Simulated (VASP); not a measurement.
A run of VASP 6.6.1 is set up as follows.

INCAR

```
SYSTEM = WS2
PREC     = Accurate       ! precision mode
ENCUT    = 600            ! plane-wave cutoff, eV
EDIFF    = 1E-7           ! SCF threshold, eV
ISMEAR   = 0              ! smearing method
SIGMA    = 0.02           ! smearing width, eV
LREAL    = .FALSE.        ! projectors in reciprocal space
LASPH    = .TRUE.         ! aspherical terms in the spheres
NELM     = 100            ! most SCF steps
ALGO     = Normal         ! electronic algorithm
ISIF     = 4              ! what is computed and relaxed
LWAVE    = .FALSE.        ! write WAVECAR
LCHARG   = .FALSE.        ! write CHGCAR
GGA      = PS             ! functional
IVDW     = 12             ! dispersion correction
IBRION   = 2              ! ionic algorithm
NSW      = 50             ! ionic steps
EDIFFG   = -0.01          ! ionic threshold
```

Contents of KPOINTS:

```
Automatic mesh
0
G
  12 12 4
  0 0 0
```

Contents of POSCAR:

```
WS2
1.0
    3.1596055117      0.0000000000      0.0000000000
   -1.5798027559      2.7362986391      0.0000000000
    0.0000000000      0.0000000000     12.1263729950
W S
2 4
Direct
    0.3333333333      0.6666666667      0.2500000000
    0.6666666667      0.3333333333      0.7500000000
    0.3333333333      0.6666666667      0.6192664524
    0.6666666667      0.3333333333      0.1192664524
    0.3333333333      0.6666666667      0.8807335476
    0.6666666667      0.3333333333      0.3807335476
```

Potentials or basis: VASP PAW PBE potentials, release 64 (W_sv, S).

Command:

```sh
$ cat potpaw_PBE.64/W_sv/POTCAR potpaw_PBE.64/S/POTCAR > POTCAR
$ mpirun -np 1 vasp_std > vasp.out
```

Predict the band gap on the k mesh.

0.93 eV (least direct gap 1.87 eV).

Estimate the dispersion energy per atom.

-0.391 eV.

Step by step:
```tsv
step	energy change (eV)	largest force (eV/Å)	pressure (GPa)	volume (Å³)
1	0.0000	0.4789	-6.36	104.84
2	-0.0202	0.0200	-3.89	104.84
3	-0.0205	0.0287	-4.13	104.84
4	-0.0293	0.0087	-3.42	104.84
5	-0.0314	0.0066	-2.83	104.84
```

Caveat: the PAW data sets were made with another functional, which shifts forces and pressure a little; spin-orbit coupling is left out, which moves the levels of the heavy elements. A k mesh can miss the band edges.

Time and hardware: the PBEsol+D3(BJ) cell relaxation behind this (6 atoms in its input) took 23 min on one MPI rank of Intel Xeon 8259CL. The host was shared with other jobs, which can slow a run.
